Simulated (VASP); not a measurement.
# Cd4Se3 (P-3m1) in VASP: single point with PBE

Aim: the single point of Cd4Se3 with PBE.

Program: VASP 6.6.1. These are calculated values, not measurements. Logs are shortened: lines on timing, memory, paths and dates and some standing lists are left out, and cuts for length are marked.

### Step 1. The cell of the first run

Symmetry: P-3m1, No. 164, trigonal system. Conventional cell: a = 4.079 Å, b = 4.079 Å, c = 12.492 Å, α = 90.00°, β = 90.00°, γ = 120.00°. Within 3.6 Å of Cd (site symmetry 3m) lie 1 Cd at 2.71 Å and 3 Se at 2.84 Å. Cd (site symmetry 3m) has 6 Se at 2.87 to 2.89 Å within 3.8 Å. Se (site symmetry 3m) has 6 Cd at 2.84 to 2.89 Å within 3.7 Å. Se (site symmetry -3m) has 6 Cd at 2.87 Å within 3.8 Å.

### Step 2. Single point, PBE

Contents of INCAR:

```
ALGO = Normal ; EDIFF = 1E-6
ENCUT = 520 ; GGA = PE
ISIF = 2 ; ISMEAR = 0
LASPH = True ; LCHARG = True
LELF = True ; LREAL = False
LVHAR = True ; LWAVE = False
NBANDS = 42 ; NELM = 60
PREC = Accurate ; SIGMA = 0.1
```

Contents of KPOINTS:

```
k-points
0
Gamma
  12 12 4
```

Contents of POSCAR:

```
Cd4Se3
1.0
    4.0792247146      0.0000000000      0.0000000000
   -2.0396123573      3.5327122306      0.0000000000
    0.0000000000      0.0000000000     12.4917213493
Cd Se
4 3
Direct
    0.0000000000      0.0000000000      0.3913866237
    0.0000000000      0.0000000000      0.6086133763
    0.6666666667      0.3333333333      0.8688482559
    0.3333333333      0.6666666667      0.1311517441
    0.6666666667      0.3333333333      0.2648293703
    0.3333333333      0.6666666667      0.7351706297
    0.0000000000      0.0000000000      0.0000000000
```

Potentials or basis: VASP PAW PBE potentials, release 64 (Cd, Se).

Launch:

```bash
$ cat potpaw_PBE.64/Cd/POTCAR potpaw_PBE.64/Se/POTCAR > POTCAR
$ mpirun -np 1 vasp_std > vasp.out
```

OUTCAR:

```text
EDIFF = 1E-6
   ENCUT = 520
   GGA = PE
   ISIF = 2
   ISMEAR = 0
   LASPH = True
   LREAL = False
   NELM = 60
   PREC = Accurate

 ion  position               nearest neighbor table
   1  0.000  0.000  0.391-   2 2.71   5 2.84   5 2.84   5 2.84
   2  0.000  0.000  0.609-   1 2.71   6 2.84   6 2.84   6 2.84
   3  0.667  0.333  0.869-   7 2.87   7 2.87   7 2.87   6 2.89   6 2.89   6 2.89
   4  0.333  0.667  0.131-   7 2.87   7 2.87   7 2.87   5 2.89   5 2.89   5 2.89
   5  0.667  0.333  0.265-   1 2.84   1 2.84   1 2.84   4 2.89   4 2.89   4 2.89
   6  0.333  0.667  0.735-   2 2.84   2 2.84   2 2.84   3 2.89   3 2.89   3 2.89
   7  0.000  0.000  0.000-   3 2.87   4 2.87   3 2.87   4 2.87   3 2.87   4 2.87

  LATTYP: Found a hexagonal cell.
 ALAT       =     4.0792247146
 C/A-ratio  =     3.0622783061

  Lattice vectors:

 A1 = (   4.0792247146,   0.0000000000,   0.0000000000)
 A2 = (  -2.0396123573,   3.5327122306,   0.0000000000)
 A3 = (   0.0000000000,   0.0000000000,  12.4917213493)

Analysis of symmetry for initial positions (statically):
=====================================================================
 Subroutine PRICEL returns:
 Original cell was already a primitive cell.

 Routine SETGRP: Setting up the symmetry group for a
 hexagonal supercell.

 Subroutine GETGRP returns: Found 12 space group operations
 (whereof 12 operations were pure point group operations)
 out of a pool of 24 trial point group operations.

The static configuration has the point symmetry D_3d.

Analysis of symmetry for dynamics (positions and initial velocities):
=====================================================================
 Subroutine PRICEL returns:
 Original cell was already a primitive cell.

 Routine SETGRP: Setting up the symmetry group for a
 hexagonal supercell.

 Subroutine GETGRP returns: Found 12 space group operations
 (whereof 12 operations were pure point group operations)
 out of a pool of 24 trial point group operations.

The dynamic configuration has the point symmetry D_3d.

 Subroutine INISYM returns: Found 12 space group operations
 (whereof 12 operations are pure point group operations),
 and found     1 'primitive' translations

----------------------------------------------------------------------------------------

                                     Primitive cell

  volume of cell :     180.0148

  direct lattice vectors                    reciprocal lattice vectors
     4.079224715  0.000000000  0.000000000     0.245144622  0.141534313  0.000000000
    -2.039612357  3.532712231  0.000000000     0.000000000  0.283068627  0.000000000
     0.000000000  0.000000000 12.491721349     0.000000000  0.000000000  0.080053018

  length of vectors
     4.079224715  4.079224715 12.491721349     0.283068627  0.283068627  0.080053018

  position of ions in fractional coordinates (direct lattice)
     0.000000000  0.000000000  0.391386624
     0.000000000  0.000000000  0.608613376
     0.666666667  0.333333333  0.868848256
     0.333333333  0.666666667  0.131151744
     0.666666667  0.333333333  0.264829370
     0.333333333  0.666666667  0.735170630
     0.000000000  0.000000000  0.000000000

  ion indices of the primitive-cell ions
   primitive index   ion index
                 1           1
                 2           2
                 3           3
                 4           4
                 5           5
                 6           6
                 7           7

----------------------------------------------------------------------------------------

 KPOINTS: k-points

Automatic generation of k-mesh.
 Grid dimensions read from file:
 generate k-points for:   12   12    4

 Generating k-lattice:

  Cartesian coordinates                     Fractional coordinates (reciprocal lattice)
     0.020428718  0.011794526  0.000000000     0.083333333  0.000000000  0.000000000
     0.000000000  0.023589052  0.000000000     0.000000000  0.083333333  0.000000000
     0.000000000  0.000000000  0.020013255     0.000000000  0.000000000  0.250000000

  Length of vectors
     0.023589052  0.023589052  0.020013255

  Shift w.r.t. Gamma in fractional coordinates (k-lattice)
     0.000000000  0.000000000  0.000000000

 Subroutine IBZKPT returns following result:
 ===========================================

 Found     69 irreducible k-points:

 Following reciprocal coordinates:
            Coordinates               Weight
  0.000000  0.000000  0.000000      1.000000
  0.083333  0.000000  0.000000      6.000000
  0.166667 -0.000000  0.000000      6.000000
  0.250000  0.000000  0.000000      6.000000
  0.333333  0.000000  0.000000      6.000000
  0.416667  0.000000  0.000000      6.000000
[... 16 lines left out ...]
  0.166667 -0.000000  0.250000      6.000000
  0.000000  0.166667  0.250000      6.000000
 [... further k-points ...]
   k-points           NKPTS =     69   k-points in BZ     NKDIM =     69   number of bands    NBANDS=     42
   number of dos      NEDOS =    301   number of ions     NIONS =      7
   total plane-waves  NPLWV =  86400
   dimension x,y,z NGX =    30 NGY =   30 NGZ =   96
   dimension x,y,z NGXF=    60 NGYF=   60 NGZF=  192
   ions per type =               4   3
   NGX,Y,Z   is equivalent  to a cutoff of  12.23, 12.23, 12.78 a.u.
   NGXF,Y,Z  is equivalent  to a cutoff of  24.45, 24.45, 25.55 a.u.
 SYSTEM =  unknown system
   PREC   = accura    normal or accurate (medium, high low for compatibility)
   ISTART =      0    job   : 0-new  1-cont  2-samecut
   ICHARG =      2    charge: 1-file 2-atom 10-const
   ISPIN  =      1    spin polarized calculation?
   LNONCOLLINEAR =      F non collinear calculations
   LSORBIT =      F    spin-orbit coupling
   LASPH  =      T    aspherical Exc in radial PAW
   ENCUT  =  520.0 eV  38.22 Ry    6.18 a.u.   7.58  7.58 23.23*2*pi/ulx,y,z
   NELM   =     60;   NELMIN=  2; NELMDL= -5     # of ELM steps
   EDIFF  = 0.1E-05   stopping-criterion for ELM
   LREAL  =      F    real-space projection
   EDIFFG = 0.1E-04   stopping-criterion for IOM
   NSW    =      0    number of steps for IOM
   IBRION =     -1    ionic relax: 0-MD 1-quasi-New 2-CG
   NFREE  =      0    steps in history (QN), initial steepest desc. (CG)
   ISIF   =      2    stress and relaxation
   ISYM   =      2    0-nonsym 1-usesym 2-fastsym
   POTIM  = 0.5000    time-step for ionic-motion
   TEBEG  =    0.0;   TEEND  =   0.0 temperature during run
   PSTRESS=    0.0 pullay stress
   NELECT =      66.0000    total number of electrons
   NUPDOWN=      -1.0000    fix difference up-down
   EMIN   =  10.00;   EMAX   =-10.00  energy-range for DOS
   EFERMI =   0.00;   METHOD = LEGACY
   ISMEAR =     0;   SIGMA  =   0.10  broadening in eV -4-tet -1-fermi 0-gaus
   EFERMI_NEDOS =   21; number of points for ismear=-14 and -15
   IALGO  =     38    algorithm
   IMIX   =      4    mixing-type and parameters
     AMIX     =   0.40;   BMIX     =  1.00
     AMIX_MAG =   1.60;   BMIX_MAG =  1.00
  volume/ion in A,a.u.               =      25.72       173.54
  Fermi-wavevector in a.u.,A,eV,Ry     =   1.171710  2.214211 18.679493  1.372904
  Thomas-Fermi vector in A             =   2.308150
   LORBIT       =      0    0 simple, 1 ext, 2 COOP (PROOUT), +10 PAW based schemes
   GGA     = PE    functional components
   LHFCALC =     F    Hartree Fock is set to
   AEXX    =    0.0000 exact exchange contribution
   IVDW    =     0    specifies the selected vdW correction
   LEPSILON=     F    determine dielectric tensor
   LRPA    =     F    only Hartree local field effects (RPA)
 non-spin polarized calculation
 Gauss-broadening in eV      SIGMA  =   0.10
  energy-cutoff  :      520.00
  volume of cell :      180.01
 maximum number of plane-waves:      4883
   NGX = 15   NGY = 15   NGZ = 47

 number of electron      66.0000029 magnetization

 Free energy of the ion-electron system (eV)
  ---------------------------------------------------
  ext. energy  EPLUGINS =         0.00000000
  ---------------------------------------------------
  free energy    TOTEN  =       -16.37607445 eV

  energy without entropy =      -16.37402121  energy(sigma->0) =      -16.37504783

 E-fermi :   1.8089     XC(G=0):  -9.5944

 val. band max:        1.7343292627   @ k =   0.1667   0.0833   0.5000
 cond. band min:       1.8102624175   @ k =   0.0000   0.0000   0.5000
 fundamental gap:      0.0759331548
 Fermi energy:         1.8089491555

 k-point     1 :       0.0000    0.0000    0.0000
  band No.  band energies     occupation
      1     -11.2342      2.00000
      2     -10.9251      2.00000
      3     -10.6031      2.00000
      4      -6.5758      2.00000
      5      -6.5240      2.00000
      6      -6.5240      2.00000
[... 34 lines left out ...]
     41       7.5973      0.00000
     42       7.7255      0.00000

 k-point     2 :       0.0833    0.0000    0.0000
  band No.  band energies     occupation
      1     -11.1948      2.00000
      2     -10.8991      2.00000
      3     -10.5949      2.00000
      4      -6.5737      2.00000
      5      -6.5158      2.00000
      6      -6.5009      2.00000
[... 34 lines left out ...]
     41       7.7691      0.00000
     42       8.3004      0.00000

 k-point     3 :       0.1667   -0.0000    0.0000
  band No.  band energies     occupation
      1     -11.0837      2.00000
      2     -10.8271      2.00000
      3     -10.5728      2.00000
      4      -6.5688      2.00000
      5      -6.4977      2.00000
      6      -6.4434      2.00000
[... 34 lines left out ...]
     41       8.0510      0.00000
     42       8.1243      0.00000

 k-point     4 :       0.2500    0.0000    0.0000
  band No.  band energies     occupation
      1     -10.9219      2.00000
      2     -10.7262      2.00000
      3     -10.5431      2.00000
      4      -6.5642      2.00000
      5      -6.4911      2.00000
      6      -6.4407      2.00000
[... 844 lines left out ...]
     41       7.7634      0.00000
     42       8.2650      0.00000

 k-point    23 :       0.1667   -0.0000    0.2500
  band No.  band energies     occupation
      1     -11.0812      2.00000
      2     -10.8330      2.00000
      3     -10.5693      2.00000
      4      -6.5697      2.00000
      5      -6.4992      2.00000
      6      -6.4429      2.00000
[... 34 lines left out ...]
     41       7.9290      0.00000
     42       8.3970      0.00000

 k-point    24 :       0.0000    0.1667    0.2500
  band No.  band energies     occupation
      1     -11.0815      2.00000
      2     -10.8321      2.00000
      3     -10.5698      2.00000
      4      -6.5700      2.00000
      5      -6.4999      2.00000
      6      -6.4429      2.00000
[... 34 lines left out ...]
     41       7.8519      0.00000
     42       7.9331      0.00000

 [... further k-points ...]

------------------------ aborting loop because EDIFF is reached ----------------------------------------

  FORCE on cell =-STRESS in cart. coord.  units (eV):
  Direction    XX          YY          ZZ          XY          YZ          ZX
  --------------------------------------------------------------------------------------
  -------------------------------------------------------------------------------------
  Total        0.2751557      0.2751557      0.3727041     -0.0000000      0.0000000      0.0000000
  in kB        2.4489554      2.4489554      3.3171609     -0.0000000      0.0000000      0.0000000
  external PRESSURE =       2.7383572 kB  Pullay stress =       0.0000000 kB

 VOLUME and BASIS-vectors are now :
 -----------------------------------------------------------------------------
  energy-cutoff  :      520.00
  volume of cell :      180.01
      direct lattice vectors                 reciprocal lattice vectors
     4.079224715  0.000000000  0.000000000     0.245144622  0.141534313  0.000000000
    -2.039612357  3.532712231  0.000000000     0.000000000  0.283068627  0.000000000
     0.000000000  0.000000000 12.491721349     0.000000000  0.000000000  0.080053018

 POSITION                                       TOTAL-FORCE (eV/Angst)
 -----------------------------------------------------------------------------------
      0.00000      0.00000      4.88909         0.000000      0.000000     -0.003677
      0.00000      0.00000      7.60263        -0.000000      0.000000      0.003677
      2.03961      1.17757     10.85341        -0.000000     -0.000000     -0.001608
     -0.00000      2.35514      1.63831         0.000000      0.000000      0.001608
      2.03961      1.17757      3.30817         0.000000      0.000000     -0.004068
     -0.00000      2.35514      9.18355         0.000000      0.000000      0.004068
      0.00000      0.00000      0.00000         0.000000      0.000000      0.000000
 -----------------------------------------------------------------------------------
    total drift:                               -0.000000     -0.000000      0.000000

  FREE ENERGIE OF THE ION-ELECTRON SYSTEM (eV)
  ---------------------------------------------------
  free  energy   TOTEN  =       -16.3760744512 eV

  energy  without entropy=      -16.3740212124  energy(sigma->0) =      -16.37504783
```

Wall time 6.1 min (1 thread of Intel Xeon Platinum 8559C (Emerald Rapids), shared host); peak memory 0.54 GiB.

What came out:

* Free energy: -16.3761 eV
* Pressure: 0.3 GPa
* Largest force: 0.004 eV/Å
* Band gap on the k mesh: zero (bands 33 and 34 overlap by 0.14 eV)

Forces on the atoms (eV/Å):
```
Cd   0.000  0.000 -0.004
Cd   0.000  0.000  0.004
Cd   0.000  0.000 -0.002
Cd   0.000  0.000  0.002
Se   0.000  0.000 -0.004
Se   0.000  0.000  0.004
Se   0.000  0.000  0.000
```

Levels at points of the mesh, in eV from the Fermi level:
| k point | band 31 | band 32 | band 33 | band 34 | band 35 | band 36 |
| --- | --- | --- | --- | --- | --- | --- |
| (0.00, 0.00, 0.00) | -0.60 | -0.44 | -0.44 | 1.49 | 1.63 | 2.72 |
| (0.50, 0.00, 0.00) | -1.41 | -1.33 | -0.75 | 1.01 | 1.25 | 2.52 |
| (0.00, 0.00, 0.50) | -0.42 | -0.42 | -0.26 | 0.00 | 2.54 | 2.59 |
| (0.50, 0.00, 0.50) | -1.08 | -0.83 | -0.68 | -0.21 | 1.87 | 2.67 |

Caveat: semilocal functionals underestimate gaps, and a narrow one can read as zero.

The gap in the log of VASP goes by the Fermi energy; the results here count the filled bands.